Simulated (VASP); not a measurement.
# AlN (P6_3mc) in VASP: elastic constants with LDA

Aim: the elastic constants of AlN with LDA.

Everything below comes from runs of VASP 6.6.1. Logs are shortened: lines on timing, memory, paths and dates and some standing lists are left out, and cuts for length are marked.

## Step 1: The cell of the first run

Symmetry: P6_3mc, No. 186, hexagonal system. The conventional cell has a = 3.020 Å, b = 3.020 Å, c = 4.801 Å, α = 90.00°, β = 90.00°, γ = 120.00°. Al (site symmetry 3m) has 4 N at 1.83 to 1.84 Å within 2.4 Å. Within 2.4 Å of N (site symmetry 3m) lie 4 Al at 1.83 to 1.84 Å.

## Step 2: Elastic constants, LDA

Input file INCAR:

```
PREC = Accurate
ENCUT = 600
EDIFF = 1E-8
ISMEAR = 0
SIGMA = 0.01
LREAL = False
LASPH = True
NELM = 80
ALGO = Normal
ISIF = 3
LWAVE = False
LCHARG = False
GGA = CA
NBANDS = 16
IBRION = 6
NFREE = 2
POTIM = 0.015
NSW = 1
```

Input file KPOINTS:

```
regular mesh
0
Gamma
  12 12 6
```

Input file POSCAR:

```
AlN
1.0
    3.0196822448      0.0000000000      0.0000000000
   -1.5098411224      2.6151215353      0.0000000000
    0.0000000000      0.0000000000      4.8008455430
Al N
2 2
Direct
    0.3333333333      0.6666666667      0.0005228727
    0.6666666667      0.3333333333      0.5005228727
    0.3333333333      0.6666666667      0.3844771273
    0.6666666667      0.3333333333      0.8844771273
```

Potentials or basis: VASP PAW LDA potentials, release 64 (Al, N).

The run is started by

```sh
> cat potpaw_LDA.64/Al/POTCAR potpaw_LDA.64/N/POTCAR > POTCAR
> mpirun -np 1 vasp_std > vasp.out
```

OUTCAR:

```text
PREC = Accurate
   ENCUT = 600
   EDIFF = 1E-8
   ISMEAR = 0
   LREAL = False
   LASPH = True
   NELM = 80
   ISIF = 3
   GGA = CA
   IBRION = 6
   NFREE = 2
   POTIM = 0.015
   NSW = 1

 ion  position               nearest neighbor table
   1  0.333  0.667  0.001-   4 1.83   4 1.83   4 1.83   3 1.84   2 2.97   2 2.97   2 2.97   2 2.97
                             2 2.97   2 2.97
   2  0.667  0.333  0.501-   3 1.83   3 1.83   3 1.83   4 1.84   1 2.97   1 2.97   1 2.97   1 2.97
                             1 2.97   1 2.97
   3  0.333  0.667  0.384-   2 1.83   2 1.83   2 1.83   1 1.84
   4  0.667  0.333  0.884-   1 1.83   1 1.83   1 1.83   2 1.84

  LATTYP: Found a hexagonal cell.
 ALAT       =     3.0196822448
 C/A-ratio  =     1.5898512339

  Lattice vectors:

 A1 = (   3.0196822448,   0.0000000000,   0.0000000000)
 A2 = (  -1.5098411224,   2.6151215353,   0.0000000000)
 A3 = (   0.0000000000,   0.0000000000,   4.8008455430)

Analysis of symmetry for initial positions (statically):
=====================================================================
 Subroutine PRICEL returns:
 Original cell was already a primitive cell.

 Routine SETGRP: Setting up the symmetry group for a
 hexagonal supercell.

 Subroutine GETGRP returns: Found 12 space group operations
 (whereof  6 operations were pure point group operations)
 out of a pool of 24 trial point group operations.

The static configuration has the point symmetry C_3v.
 The point group associated with its full space group is C_6v.

Analysis of symmetry for dynamics (positions and initial velocities):
=====================================================================
 Subroutine PRICEL returns:
 Original cell was already a primitive cell.

 Routine SETGRP: Setting up the symmetry group for a
 hexagonal supercell.

 Subroutine GETGRP returns: Found 12 space group operations
 (whereof  6 operations were pure point group operations)
 out of a pool of 24 trial point group operations.

The dynamic configuration has the point symmetry C_3v.
 The point group associated with its full space group is C_6v.

 Subroutine INISYM returns: Found 12 space group operations
 (whereof  6 operations are pure point group operations),
 and found     1 'primitive' translations

----------------------------------------------------------------------------------------

                                     Primitive cell

  volume of cell :      37.9115

  direct lattice vectors                    reciprocal lattice vectors
     3.019682245  0.000000000  0.000000000     0.331160672  0.191195703  0.000000000
    -1.509841122  2.615121535  0.000000000     0.000000000  0.382391406  0.000000000
     0.000000000  0.000000000  4.800845543     0.000000000  0.000000000  0.208296641

  length of vectors
     3.019682245  3.019682245  4.800845543     0.382391406  0.382391406  0.208296641

  position of ions in fractional coordinates (direct lattice)
     0.333333333  0.666666667  0.000522873
     0.666666667  0.333333333  0.500522873
     0.333333333  0.666666667  0.384477127
     0.666666667  0.333333333  0.884477127

  ion indices of the primitive-cell ions
   primitive index   ion index
                 1           1
                 2           2
                 3           3
                 4           4

----------------------------------------------------------------------------------------

 KPOINTS: regular mesh

Automatic generation of k-mesh.
 Grid dimensions read from file:
 generate k-points for:   12   12    6

 Generating k-lattice:

  Cartesian coordinates                     Fractional coordinates (reciprocal lattice)
     0.027596723  0.015932975  0.000000000     0.083333333  0.000000000  0.000000000
     0.000000000  0.031865950  0.000000000     0.000000000  0.083333333  0.000000000
     0.000000000  0.000000000  0.034716107     0.000000000  0.000000000  0.166666667

  Length of vectors
     0.031865950  0.031865950  0.034716107

  Shift w.r.t. Gamma in fractional coordinates (k-lattice)
[... 64 lines left out ...]
   NUPDOWN=      -1.0000    fix difference up-down
   EMIN   =  10.00;   EMAX   =-10.00  energy-range for DOS
   EFERMI =   0.00;   METHOD = LEGACY
   ISMEAR =     0;   SIGMA  =   0.01  broadening in eV -4-tet -1-fermi 0-gaus
   EFERMI_NEDOS =   21; number of points for ismear=-14 and -15
   IALGO  =     38    algorithm
   IMIX   =      4    mixing-type and parameters
     AMIX     =   0.40;   BMIX     =  1.00
     AMIX_MAG =   1.60;   BMIX_MAG =  1.00
  volume/ion in A,a.u.               =       9.48        63.96
  Fermi-wavevector in a.u.,A,eV,Ry     =   1.227980  2.320545 20.516691  1.507934
  Thomas-Fermi vector in A             =   2.362923
   LORBIT       =      0    0 simple, 1 ext, 2 COOP (PROOUT), +10 PAW based schemes
   GGA     = CA    functional components
   LHFCALC =     F    Hartree Fock is set to
   AEXX    =    0.0000 exact exchange contribution
   IVDW    =     0    specifies the selected vdW correction
   LEPSILON=     F    determine dielectric tensor
   LRPA    =     F    only Hartree local field effects (RPA)
 finite differences with symmetry
 non-spin polarized calculation
 Gauss-broadening in eV      SIGMA  =   0.01
  energy-cutoff  :      600.00
  volume of cell :       37.91
 maximum number of plane-waves:      1296
   NGX = 13   NGY = 13   NGZ = 19

--------------------------------------- Ionic step        1  -------------------------------------------

 number of electron      15.9999998 magnetization

 Free energy of the ion-electron system (eV)
  ---------------------------------------------------
  ext. energy  EPLUGINS =         0.00000000
  ---------------------------------------------------
  free energy    TOTEN  =       -32.67107700 eV

  energy without entropy =      -32.67107700  energy(sigma->0) =      -32.67107700

------------------------ aborting loop because EDIFF is reached ----------------------------------------

  FORCE on cell =-STRESS in cart. coord.  units (eV):
  Direction    XX          YY          ZZ          XY          YZ          ZX
  --------------------------------------------------------------------------------------
  -------------------------------------------------------------------------------------
  Total        4.4707333      4.4707333      4.4535220      0.0000000     -0.0000000     -0.0000000
  in kB      188.9376425    188.9376425    188.2102749      0.0000000     -0.0000000     -0.0000000
  external PRESSURE =     188.6951866 kB  Pullay stress =       0.0000000 kB
[... 95 lines left out ...]
  FREE ENERGIE OF THE ION-ELECTRON SYSTEM (eV)
  ---------------------------------------------------
  free  energy   TOTEN  =       -32.5874329588 eV

  energy  without entropy=      -32.5874329588  energy(sigma->0) =      -32.58743296

[... ionic steps 4 to 18 ...]

--------------------------------------- Ionic step       19  -------------------------------------------

 number of electron      15.9999998 magnetization

------------------------ aborting loop because EDIFF is reached ----------------------------------------
[... 71 lines left out ...]
--------------------------------------- Ionic step       21  -------------------------------------------

 number of electron      15.9999998 magnetization

 Free energy of the ion-electron system (eV)
  ---------------------------------------------------
  ext. energy  EPLUGINS =         0.00000000
  ---------------------------------------------------
  free energy    TOTEN  =       -32.66827160 eV

  energy without entropy =      -32.66827160  energy(sigma->0) =      -32.66827160

 E-fermi :   7.0351     XC(G=0): -11.6734

 val. band max:        6.9018898878   @ k =   0.0000   0.0000   0.0000
 cond. band min:      11.8223137485   @ k =   0.3333   0.3333   0.0000
 fundamental gap:      4.9204238607
 Fermi energy:         7.0350537795

 k-point     1 :       0.0000    0.0000    0.0000
  band No.  band energies     occupation
      1      -8.7769      2.00000
      2      -6.2022      2.00000
      3       0.3855      2.00000
      4       5.9144      2.00000
      5       5.9144      2.00000
      6       6.6112      2.00000
[... 433 lines left out ...]
      3       1.5676      2.00000
      4       2.6836      2.00000
      5       3.3224      2.00000
      6       4.9302      2.00000
[... 8 lines left out ...]
     15      20.1509      0.00000
     16      21.8807      0.00000

 [... further k-points ...]
[... 5 lines left out ...]
  --------------------------------------------------------------------------------------
  -------------------------------------------------------------------------------------
  Total        4.3447249      4.3447249      4.7478244      0.0000000      0.0000000      0.0000000
  in kB      183.6124015    183.6124015    200.6477885      0.0000000      0.0000000      0.0000000
  external PRESSURE =     189.2908638 kB  Pullay stress =       0.0000000 kB
[... 19 lines left out ...]
  FREE ENERGIE OF THE ION-ELECTRON SYSTEM (eV)
  ---------------------------------------------------
  free  energy   TOTEN  =       -32.6682715981 eV

  energy  without entropy=      -32.6682715981  energy(sigma->0) =      -32.66827160

 INTERNAL STRAIN TENSORS FROM STRAINED CELLS
 ============================================

 INTERNAL STRAIN TENSOR FOR ION    1 for displacements in x,y,z  (eV/Angst):
          X           Y           Z          XY          YZ          ZX
  --------------------------------------------------------------------------------
  x     0.00000     0.00000     0.00000   -13.86794     0.00000    -8.02165
  y   -13.88851    13.92189     0.00000    -0.00007    -8.00311     0.00002
  z    -8.49449    -8.50345    18.95188    -0.00030    -0.00757    -0.00021

 INTERNAL STRAIN TENSORS FROM DISPLACED ATOMS
 ============================================

 INTERNAL STRAIN TENSOR FOR ION    1 for displacements in x,y,z  (eV/Angst):
          X           Y           Z          XY          YZ          ZX
  --------------------------------------------------------------------------------
  x     0.00000     0.00000    -0.00000   -13.86801     0.00000    -8.00876
  y   -13.86801    13.86801     0.00000     0.00000    -8.00876     0.00000
  z    -8.46692    -8.46692    18.89120     0.00000     0.00000     0.00000

 INTERNAL STRAIN TENSOR FOR ION    4 for displacements in x,y,z  (eV/Angst):
          X           Y           Z          XY          YZ          ZX
  --------------------------------------------------------------------------------
  x     0.00000     0.00000     0.00000    15.53477     0.00000     8.01244
  y    15.53477   -15.53477    -0.00000    -0.00000     8.01244    -0.00000
  z     8.47528     8.47528   -18.88933     0.00000    -0.00000     0.00000

 Eigenvectors and eigenvalues of the dynamical matrix
 ----------------------------------------------------

   1 f  =   23.920063 THz   150.294189 2PiTHz  797.887420 cm-1    98.925388 meV
             X         Y         Z           dx          dy          dz
     -0.000000  1.743414  0.002510     0.000000   -0.000000    0.094038
      1.509841  0.871707  2.402933     0.000000   -0.000000   -0.094038
     -0.000000  1.743414  1.845815    -0.000000   -0.000000   -0.700826
      1.509841  0.871707  4.246238    -0.000000    0.000000    0.700826
[... 71 lines left out ...]
  12 f/i=    0.001838 THz     0.011547 2PiTHz    0.061302 cm-1     0.007600 meV
             X         Y         Z           dx          dy          dz
     -0.000000  1.743414  0.002510    -0.000000   -0.000000   -0.573780
      1.509841  0.871707  2.402933    -0.000000   -0.000000   -0.573780
     -0.000000  1.743414  1.845815    -0.000000   -0.000000   -0.413251
      1.509841  0.871707  4.246238    -0.000000   -0.000000   -0.413251

--------------------------------------------------------------------------------------------------------

 ELASTIC MODULI CONTR FROM IONIC RELAXATION (kBar)
 Direction    XX          YY          ZZ          XY          YZ          ZX
 --------------------------------------------------------------------------------
 XX       -1347.0579    595.3704    838.1184     -0.0000     -0.0000      0.0000
 YY         595.3704  -1347.0579    838.1184      0.0000     -0.0000     -0.0000
 ZZ         838.1184    838.1184  -1868.9746     -0.0000      0.0000     -0.0000
 XY          -0.0000      0.0000     -0.0000   -971.2142      0.0000     -0.0000
 YZ          -0.0000      0.0000      0.0000      0.0000   -274.9785     -0.0000
 ZX           0.0000     -0.0000     -0.0000     -0.0000     -0.0000   -274.9785
 --------------------------------------------------------------------------------

 TOTAL ELASTIC MODULI (kBar)
 Direction    XX          YY          ZZ          XY          YZ          ZX
 --------------------------------------------------------------------------------
 XX        4488.5951   2033.3006   1680.4442     -0.0000     -0.0000      0.0000
 YY        2033.3006   4488.5951   1680.4442      0.0000     -0.0000     -0.0000
 ZZ        1680.4442   1680.4442   3926.1676     -0.0000      0.0000     -0.0000
 XY          -0.0000      0.0000     -0.0000   1227.6473      0.0000     -0.0000
 YZ          -0.0000      0.0000      0.0000      0.0000   1189.4206     -0.0000
 ZX           0.0000     -0.0000     -0.0000     -0.0000     -0.0000   1189.4206
 --------------------------------------------------------------------------------
```

Run time: 15 min. Hardware: 1 thread of Intel Xeon Platinum 8559C (Emerald Rapids), shared host; peak memory 0.55 GiB.

What came out:

- Voigt bulk modulus: 282 GPa
- Highest phonon frequency at Γ, LO-TO splitting left out: 798 cm⁻¹

Phonon frequencies in cm⁻¹ (negative: imaginary):
| q point | frequencies |
| --- | --- |
| (0.000, 0.000, 0.000) | 0 0 0 238 238 589 690 760 760 763 763 798 |

Elastic tensor in Voigt notation (GPa, in the Cartesian axes of the cell as first typed):
```
468 222 187   0   0   0
222 468 187   0   0   0
187 187 411   0   0   0
  0   0   0 119   0   0
  0   0   0   0 119   0
  0   0   0   0   0 123
```

Clamped-ion elastic tensor (GPa):
```
602 163 103   0   0   0
163 602 103   0   0   0
103 103 598   0   0   0
  0   0   0 146   0   0
  0   0   0   0 146   0
  0   0   0   0   0 220
```

Note on the elastic constants: the cell is under a pressure of 18.9 GPa, the mean of the first three numbers on the first "in kB" line of OUTCAR. VASP's IBRION = 6 tables leave the pressure out of the nine constants of the upper-left block (C11, C12, …, C33). This is a convention, and it matters only for a stressed cell: the moduli and the test of stability need the slopes of stress against strain, which include it. So 18.9 GPa was added to those nine, and the others, such as C44, are unchanged. That makes C11 468 GPa in place of 449, and the Voigt bulk modulus 282 GPa in place of 263. The table in the OUTCAR excerpt is as VASP printed it.

Caveat: the cell is under stress, which shifts elastic constants.
